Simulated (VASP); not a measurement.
# ZrB2 (P6/mmm) in VASP: a series of runs

The runs below take ZrB2 through elastic constants, with PBEsol.

Program: VASP 6.6.1. These are calculated values, not measurements. Logs are shortened: lines on timing, memory, paths and dates and some standing lists are left out, and cuts for length are marked.

### Step 1. The cell of the first run

It takes space group P6/mmm (No. 191, hexagonal). The conventional cell has a = 3.118 Å, b = 3.118 Å, c = 3.458 Å, α = 90.00°, β = 90.00°, γ = 120.00°. Zr (site symmetry 6/mmm) has 12 B at 2.50 Å and 6 Zr at 3.12 Å within 3.3 Å. B (site symmetry -6m2) has 3 B at 1.80 Å within 2.4 Å.

### Step 2. Elastic constants, PBEsol

File INCAR:

```
SYSTEM = ZrB2
PREC = Accurate
ENCUT = 600
EDIFF = 1E-8
ISMEAR = -1
SIGMA = 0.1
LREAL = .False.
LASPH = .True.
NELM = 100
ALGO = Normal
ISIF = 3
LWAVE = .False.
LCHARG = .False.
GGA = PS
IBRION = 6
NFREE = 2
POTIM = 0.015
NSW = 1
```

File KPOINTS:

```
regular mesh
0
Gamma
  16 16 12
  0 0 0
```

File POSCAR:

```
ZrB2
1.0
    3.1183201305      0.0000000000      0.0000000000
   -1.5591600652      2.7005444501      0.0000000000
    0.0000000000      0.0000000000      3.4583658780
Zr B
1 2
Direct
    0.0000000000      0.0000000000      0.0000000000
    0.3333333333      0.6666666667      0.5000000000
    0.6666666667      0.3333333333      0.5000000000
```

Potentials or basis: VASP PAW PBE potentials, release 64 (Zr_sv, B).

On the command line:

```
$ cat potpaw_PBE.64/Zr_sv/POTCAR potpaw_PBE.64/B/POTCAR > POTCAR
$ mpirun -np 1 vasp_std > vasp.out
```

OUTCAR:

```text
SYSTEM = ZrB2
   PREC = Accurate
   ENCUT = 600
   EDIFF = 1E-8
   ISMEAR = -1
   LREAL = .False.
   LASPH = .True.
   NELM = 100
   ISIF = 3
   GGA = PS
   IBRION = 6
   NFREE = 2
   POTIM = 0.015
   NSW = 1

 ion  position               nearest neighbor table
   1  0.000  0.000  0.000-   2 2.50   3 2.50   2 2.50   3 2.50   2 2.50   2 2.50   3 2.50   3 2.50
                             3 2.50   3 2.50   2 2.50   2 2.50
   2  0.333  0.667  0.500-   3 1.80   3 1.80   3 1.80   1 2.50   1 2.50   1 2.50   1 2.50   1 2.50
                             1 2.50
   3  0.667  0.333  0.500-   2 1.80   2 1.80   2 1.80   1 2.50   1 2.50   1 2.50   1 2.50   1 2.50
                             1 2.50

  LATTYP: Found a hexagonal cell.
 ALAT       =     3.1183201305
 C/A-ratio  =     1.1090477351

  Lattice vectors:

 A1 = (   3.1183201305,   0.0000000000,   0.0000000000)
 A2 = (  -1.5591600652,   2.7005444501,   0.0000000000)
 A3 = (   0.0000000000,   0.0000000000,   3.4583658780)

Analysis of symmetry for initial positions (statically):
=====================================================================
 Subroutine PRICEL returns:
 Original cell was already a primitive cell.

 Routine SETGRP: Setting up the symmetry group for a
 hexagonal supercell.

 Subroutine GETGRP returns: Found 24 space group operations
 (whereof 24 operations were pure point group operations)
 out of a pool of 24 trial point group operations.

The static configuration has the point symmetry D_6h.

Analysis of symmetry for dynamics (positions and initial velocities):
=====================================================================
 Subroutine PRICEL returns:
 Original cell was already a primitive cell.

 Routine SETGRP: Setting up the symmetry group for a
 hexagonal supercell.

 Subroutine GETGRP returns: Found 24 space group operations
 (whereof 24 operations were pure point group operations)
 out of a pool of 24 trial point group operations.

[... 726 lines left out ...]
      2     -15.7798      2.00000
      3     -15.3546      2.00000
      4     -15.2709      2.00000
      5       0.7116      2.00000
      6       4.5383      2.00000
      7       6.1531      2.00000
      8       7.4424      2.00000
      9      10.6257      1.96663
     10      11.1510      0.47139
     11      12.3638      0.00000
     12      16.7445      0.00000
     13      17.7076      0.00000

 [... further k-points ...]
[... 5 lines left out ...]
  --------------------------------------------------------------------------------------
  -------------------------------------------------------------------------------------
  Total        1.8889303      1.8889303      1.8891755      0.0000000      0.0000000     -0.0000000
  in kB      103.9162727    103.9162727    103.9297607      0.0000000      0.0000000     -0.0000000
  external PRESSURE =     103.9207687 kB  Pullay stress =       0.0000000 kB
[... 18 lines left out ...]
  FREE ENERGIE OF THE ION-ELECTRON SYSTEM (eV)
  ---------------------------------------------------
  free  energy   TOTEN  =       -26.3710006513 eV

  energy  without entropy=      -26.3629683614  energy(sigma->0) =      -26.36698451

 INTERNAL STRAIN TENSORS FROM STRAINED CELLS
 ============================================

 INTERNAL STRAIN TENSOR FOR ION    1 for displacements in x,y,z  (eV/Angst):
          X           Y           Z          XY          YZ          ZX
  --------------------------------------------------------------------------------
  x    -0.00000     0.00000    -0.00000     0.00000     0.00000    -0.00000
  y     0.00000     0.00000     0.00000     0.00000     0.00000     0.00000
  z     0.00000     0.00000    -0.00000     0.00000     0.00000     0.00000

 INTERNAL STRAIN TENSORS FROM DISPLACED ATOMS
 ============================================

 INTERNAL STRAIN TENSOR FOR ION    1 for displacements in x,y,z  (eV/Angst):
          X           Y           Z          XY          YZ          ZX
  --------------------------------------------------------------------------------
  x     0.00000     0.00000     0.00000     0.00000     0.00000     0.00000
  y     0.00000     0.00000     0.00000     0.00000     0.00000     0.00000
  z     0.00000     0.00000     0.00000     0.00000     0.00000     0.00000

 INTERNAL STRAIN TENSOR FOR ION    3 for displacements in x,y,z  (eV/Angst):
          X           Y           Z          XY          YZ          ZX
  --------------------------------------------------------------------------------
  x    -0.00000     0.00000     0.00000    -1.01676     0.00000     0.00000
  y    -1.01676     1.01676     0.00000     0.00000     0.00000     0.00000
  z     0.00000     0.00000     0.00000     0.00000     0.00000     0.00000

 Eigenvectors and eigenvalues of the dynamical matrix
 ----------------------------------------------------

   1 f  =   24.891993 THz   156.401002 2PiTHz  830.307497 cm-1   102.944963 meV
             X         Y         Z           dx          dy          dz
      0.000000  0.000000  0.000000    -0.000000   -0.000000   -0.000000
     -0.000000  1.800363  1.729183    -0.646582   -0.286238    0.000000
      1.559160  0.900181  1.729183     0.646582    0.286238   -0.000000
[... 43 lines left out ...]
   9 f/i=    0.002193 THz     0.013779 2PiTHz    0.073150 cm-1     0.009069 meV
             X         Y         Z           dx          dy          dz
      0.000000  0.000000  0.000000    -0.000000   -0.000000   -0.899045
     -0.000000  1.800363  1.729183    -0.000000   -0.000000   -0.309611
      1.559160  0.900181  1.729183    -0.000000   -0.000000   -0.309611

--------------------------------------------------------------------------------------------------------

 ELASTIC MODULI CONTR FROM IONIC RELAXATION (kBar)
 Direction    XX          YY          ZZ          XY          YZ          ZX
 --------------------------------------------------------------------------------
 XX          -4.1501      4.1501      0.0000     -0.0000      0.0000     -0.0000
 YY           4.1501     -4.1501      0.0000     -0.0000      0.0000      0.0000
 ZZ           0.0000      0.0000      0.0000      0.0000      0.0000      0.0000
 XY          -0.0000     -0.0000      0.0000     -4.1501      0.0000      0.0000
 YZ           0.0000      0.0000      0.0000      0.0000      0.0000      0.0000
 ZX          -0.0000      0.0000      0.0000      0.0000      0.0000     -0.0000
 --------------------------------------------------------------------------------

 TOTAL ELASTIC MODULI (kBar)
 Direction    XX          YY          ZZ          XY          YZ          ZX
 --------------------------------------------------------------------------------
 XX        6446.9596    623.4441   1516.3526      0.0000      0.0000      0.0000
 YY         623.4441   6446.9596   1516.3526      0.0000     -0.0000      0.0000
 ZZ        1516.3526   1516.3526   5018.1384      0.0000      0.0000     -0.0000
 XY           0.0000      0.0000      0.0000   2911.7577      0.0000      0.0000
 YZ           0.0000     -0.0000      0.0000      0.0000   2980.5505      0.0000
 ZX           0.0000      0.0000     -0.0000      0.0000      0.0000   2980.5509
 --------------------------------------------------------------------------------
```

It took 76 min on 1 thread of Oxide Virtual Turin-like, shared host; peak memory 0.8 GiB.

What came out:

* Voigt bulk modulus: 291 GPa
* Highest phonon frequency at Γ: 830 cm⁻¹

Phonon frequencies in cm⁻¹ (negative: imaginary):
```csv
q point,frequencies
"(0.000, 0.000, 0.000)",0 0 0 486 486 516 588 830 830
```

Elastic tensor in Voigt notation (GPa, in the Cartesian axes of the cell as first typed):
```
655  73 162   0   0   0
 73 655 162   0   0   0
162 162 512   0   0   0
  0   0   0 298   0   0
  0   0   0   0 298   0
  0   0   0   0   0 291
```

Clamped-ion elastic tensor (GPa):
```
655  72 162   0   0   0
 72 655 162   0   0   0
162 162 512   0   0   0
  0   0   0 298   0   0
  0   0   0   0 298   0
  0   0   0   0   0 292
```

On the elastic constants: the cell is under a pressure of 10.4 GPa, the mean of the first three numbers on the first "in kB" line of OUTCAR. That line isn't among those quoted here. VASP's IBRION = 6 tables leave the pressure out of the nine constants of the upper-left block (C11, C12, …, C33). This is a convention, and it matters only for a stressed cell: the moduli and the test of stability need the slopes of stress against strain, which include it. So 10.4 GPa was added to those nine, and the others, such as C44, are unchanged. That makes C11 655 GPa in place of 645, and the Voigt bulk modulus 291 GPa in place of 280. The table in the OUTCAR excerpt is as VASP printed it.

Caveat: the cell is under stress, which shifts elastic constants; the PAW data sets were made with another functional, which shifts forces and pressure a little.

### Step 3. Elastic constants, PBEsol

This run uses another cell than the first one, of 10.00 Å³/atom.

File INCAR:

```
SYSTEM = ZrB2
PREC     = Accurate       ! precision mode
ENCUT    = 600            ! plane-wave cutoff, eV
EDIFF    = 1E-8           ! SCF threshold, eV
ISMEAR   = -1             ! smearing method
SIGMA    = 0.1            ! smearing width, eV
LREAL    = .FALSE.        ! projectors in reciprocal space
LASPH    = .TRUE.         ! aspherical terms in the spheres
NELM     = 80             ! most SCF steps
ALGO     = Normal         ! electronic algorithm
ISIF     = 3              ! what is computed and relaxed
LWAVE    = .FALSE.        ! write WAVECAR
LCHARG   = .FALSE.        ! write CHGCAR
GGA      = PS             ! functional
NBANDS   = 16             ! bands
IBRION   = 6              ! ionic algorithm
NFREE    = 2            
POTIM    = 0.015          ! step
NSW      = 1              ! ionic steps
```

File KPOINTS:

```
regular mesh
0
G
  16 16 12
  0 0 0
```

File POSCAR:

```
ZrB2
1.0
    3.1475153291      0.0000000000      0.0000000000
   -1.5737576645      2.7258282338      0.0000000000
    0.0000000000      0.0000000000      3.4959734948
Zr B
1 2
Direct
    0.0000000000      0.0000000000      0.0000000000
    0.3333333333      0.6666666667      0.5000000000
    0.6666666667      0.3333333333      0.5000000000
```

Potentials or basis: VASP PAW PBE potentials, release 64 (Zr_sv, B).

On the command line:

```
$ cat potpaw_PBE.64/Zr_sv/POTCAR potpaw_PBE.64/B/POTCAR > POTCAR
$ mpirun -np 1 vasp_std > vasp.out
```

It took 68 min on 1 thread of Oxide Virtual Turin-like, shared host; peak memory 0.89 GiB.

It converged, with:

```
Voigt bulk modulus            : 260 GPa
Highest phonon frequency at Γ : 797 cm⁻¹
```

Phonon frequencies in cm⁻¹ (negative: imaginary):
| q point | frequencies |
| --- | --- |
| (0.000, 0.000, 0.000) | 0 0 0 467 467 489 568 797 797 |

Elastic tensor in Voigt notation (GPa, in the Cartesian axes of the cell as first typed):
```
603  59 137   0   0   0
 59 603 137   0   0   0
137 137 467   0   0   0
  0   0   0 274   0   0
  0   0   0   0 274   0
  0   0   0   0   0 272
```

Clamped-ion elastic tensor (GPa):
```
604  58 137   0   0   0
 58 604 137   0   0   0
137 137 467   0   0   0
  0   0   0 274   0   0
  0   0   0   0 274   0
  0   0   0   0   0 273
```

On the elastic constants: here the cell is under a pressure of 2.3 GPa, so 2.3 GPa was added to the nine constants of the upper-left block (C11, C12, …, C33). That makes C11 603 GPa in place of 601, and the Voigt bulk modulus 260 GPa in place of 258.

Caveat: the cell is under stress, which shifts elastic constants; the PAW data sets were made with another functional, which shifts forces and pressure a little.
